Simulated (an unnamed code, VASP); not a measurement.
## Two plane-wave programs on CSO

```
CELL_PARAMETERS angstrom
10.30902 0.00000 0.00000
0.00000 10.30902 0.00000
0.00000 0.00000 10.30902
ATOMIC_POSITIONS crystal
O 0.42329 0.13945 0.74077
O 0.96212 0.99771 0.04184
O 0.95062 0.47865 0.39740
O 0.05358 0.25943 0.17199
O 0.67696 0.89969 0.49300
O 0.48382 0.66907 0.14745
O 0.31182 0.39937 0.55582
O 0.68565 0.42771 0.69111
O 0.24116 0.49314 0.27158
O 0.71384 0.21238 0.95337
O 0.28584 0.82630 0.43874
O 0.05291 0.77524 0.84360
C 0.39973 0.14378 0.85067
C 0.98846 0.05122 0.94642
C 0.92919 0.37664 0.43942
C 0.12870 0.20410 0.23477
C 0.68087 0.85908 0.59767
C 0.54890 0.76037 0.13798
C 0.23199 0.43047 0.62833
C 0.60323 0.45286 0.76330
C 0.19176 0.57696 0.21515
C 0.69392 0.24861 0.05813
C 0.17622 0.82606 0.46402
C 0.16137 0.79281 0.81983
S 0.36765 0.14940 0.99830
S 0.02414 0.12388 0.81884
S 0.90039 0.23945 0.49549
S 0.22968 0.12954 0.31843
S 0.68730 0.80455 0.73860
S 0.63708 0.88254 0.12556
S 0.12418 0.47218 0.72607
S 0.49302 0.48793 0.86108
S 0.12447 0.68943 0.13979
S 0.66685 0.29648 0.19876
S 0.02907 0.82507 0.49778
S 0.30721 0.81554 0.78834
```

Alike in both runs: functional r2SCAN; dispersion D3(BJ); k mesh 1 × 1 × 1; occupations fermi-dirac, width 0.02 eV; no spin polarisation.

The unnamed code relaxed the structure, and its values are those at the end. VASP's run is a single point on that final structure, the one shown.

|  | VASP | unnamed code |
| --- | --- | --- |
| version | VASP 6.6.1 | unnamed code |
| potentials or method | VASP PAW PBE potentials, release 64 (O_h, C_h, S) | scalar-relativistic, plane waves, PAW |
| plane-wave cutoff (eV) | 1100 | 500 |
| valence electrons in the cell | 192 | 192 |

VASP gave:

```
rms of the force components (eV/Å) : 0.132
```

Q: Estimate the unnamed code's values.

A: rms of the force components (eV/Å): 0.037.

VASP's potentials were made for PBE, not for r2SCAN. The unnamed code's warnings: dispersion damping borrowed.

Cost of the runs:

|  | unnamed code | VASP |
| --- | --- | --- |
| wall time | 132 s | not given |
| run on | 4 threads | 1 core |
| processor | Intel Xeon Platinum 8488C (Sapphire Rapids) | Intel Xeon Platinum 8375C (Ice Lake) |
| launch command | `dft run input.yaml --threads 4 --pin off --max-ram 10240MiB --backend cpu --events-out ev --progress --plain --runs-dir out` | `mpirun -np 1 vasp_gam > vasp.out` |

Each run was timed once on a host shared with other jobs, which can slow it. The unnamed code's time covers its whole relaxation, of 7 steps. The unnamed code was a development build. These times show the scale of the cost.
